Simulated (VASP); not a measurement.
A run of VASP 6.6.1 is set up as follows.

Contents of INCAR:

```
ALGO = Normal
EDIFF = 1E-6
ENCUT = 520
GGA = PE
ISIF = 2
ISMEAR = -1
ISPIN = 2
LASPH = True
LCHARG = False
LMAXMIX = 4
LORBIT = 11
LREAL = False
LWAVE = False
MAGMOM = 4 0
NBANDS = 20
NELM = 150
PREC = Accurate
SIGMA = 0.05
```

File KPOINTS:

```
k-points
0
Gamma
  13 13 13
```

POSCAR

```
MnO
1.0
    0.0000000000      2.1747792586      2.1747792586
    2.1747792586      0.0000000000      2.1747792586
    2.1747792586      2.1747792586      0.0000000000
Mn O
1 1
Direct
    0.0000000000      0.0000000000      0.0000000000
    0.5000000000      0.5000000000      0.5000000000
```

Potentials or basis: VASP PAW PBE potentials, release 64 (Mn_pv, O).

Launch:

```console
$ cat potpaw_PBE.64/Mn_pv/POTCAR potpaw_PBE.64/O/POTCAR > POTCAR
$ mpirun -np 1 vasp_std > vasp.out
```

(1) Estimate the pressure.

(2) What does it give for the site moments?

(3) Predict the net moment.

Results:

(1) 7.8 GPa.

(2) Mn +4.18; O +0.19 μB.

(3) 4.57 μB per cell.

Caveat: a cell with one magnetic atom can't hold antiferromagnetic order, which such compounds often take.

The PBE single point behind this (2 atoms in its input) took 24 s on one MPI rank of Intel Xeon 6975P-C (Granite Rapids). The host was shared with other jobs, which can slow a run.
